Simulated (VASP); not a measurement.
A run of VASP 6.6.1:

File INCAR:

```
SYSTEM = H3CF
PREC = Accurate ; ENCUT = 520
EDIFF = 1E-6 ; ISMEAR = 0
SIGMA = 0.1 ; LREAL = .False.
LASPH = .True. ; NELM = 120
ALGO = Normal ; ISIF = 2
LWAVE = .False. ; LCHARG = .False.
LDIPOL = .True. ; IDIPOL = 3
DIPOL = 0.5 0.5 0.645 ; GGA = PE
NBANDS = 15 ; GGA_COMPAT = .False.
NELMDL = -8
```

The input KPOINTS:

```
regular mesh
0
Gamma
  3 3 1
  0 0 0
```

File POSCAR:

```
H3CF
1.0
    6.4315507115      0.0000000000      0.0000000000
    0.0000000000      6.4315507115      0.0000000000
    0.0000000000      0.0000000000     24.2990931216
C F H
1 1 3
Direct
    0.0759856661     -0.2438143412      0.6473575316
    0.2565445568     -0.2501636514      0.6134489679
    0.1302017681     -0.2393475058      0.6901371814
   -0.0113857916     -0.1032092076      0.6364241523
   -0.0148436777     -0.3846192843      0.6388406043
```

Potentials or basis: VASP PAW PBE potentials, release 64 (C, F, H).

Command:

```bash
$ cat potpaw_PBE.64/C/POTCAR potpaw_PBE.64/F/POTCAR potpaw_PBE.64/H/POTCAR > POTCAR
$ mpirun -np 1 vasp_std > vasp.out
```

Hardware: 1 thread of Intel Xeon 8481C, on a shared host.

**Question.** Estimate the wall time of this run.

**Answer.** It took 3.4 min on 1 thread of Intel Xeon 8481C, with other jobs on the host, peak memory 0.87 GiB. Counts: scf iterations 26, k points 5.
